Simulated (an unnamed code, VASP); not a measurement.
## One calculation of AgBr, two programs

```
CELL_PARAMETERS angstrom
0.00000 2.83769 2.83769
2.83769 0.00000 2.83769
2.83769 2.83769 0.00000
ATOMIC_POSITIONS crystal
Ag 0.99824 0.99824 0.99824
Br 0.50000 0.50000 0.50000
```

Change from the starting cell: atom 1 moved by [-0.01, -0.01, -0.01] A.

Alike in both runs: task single point; functional PBEsol; k mesh 6 × 6 × 6; occupations fermi-dirac, width 0.01 eV; non-collinear spin, spin-orbit coupling.

|  | VASP | unnamed code |
| --- | --- | --- |
| version | VASP 6.6.1 | unnamed code |
| potentials or method | VASP PAW PBE potentials, release 64 (Ag, Br), cutoff 500 eV | all-electron LAPW |

```tsv
	VASP	unnamed code	unnamed code less VASP
pressure (GPa)	0.0	0.0	+0.02
rms of the force components (eV/Å)	0.013	0.013	0.0000
net moment per atom (μB)	0.00	0.00	0.000
```

VASP's potentials were made for PBE, not for PBEsol. Atom by atom the forces differ by 0.000 eV/Å (rms over components). The unnamed code ran all-electron here, and VASP with PAW potentials.

Cost of the runs:

- unnamed code: 65 s of wall time on 1 thread of an Intel Xeon Platinum 8488C (Sapphire Rapids), started by `dft run input.yaml --threads 1 --pin off --max-ram 3072MiB --backend cpu --events-out ev --progress --plain --runs-dir out`.

Each time is that of a single run on a shared host, so it is rough. A run may also have computed things that aren't shown. The unnamed code was a development build. These times show the scale of the cost.
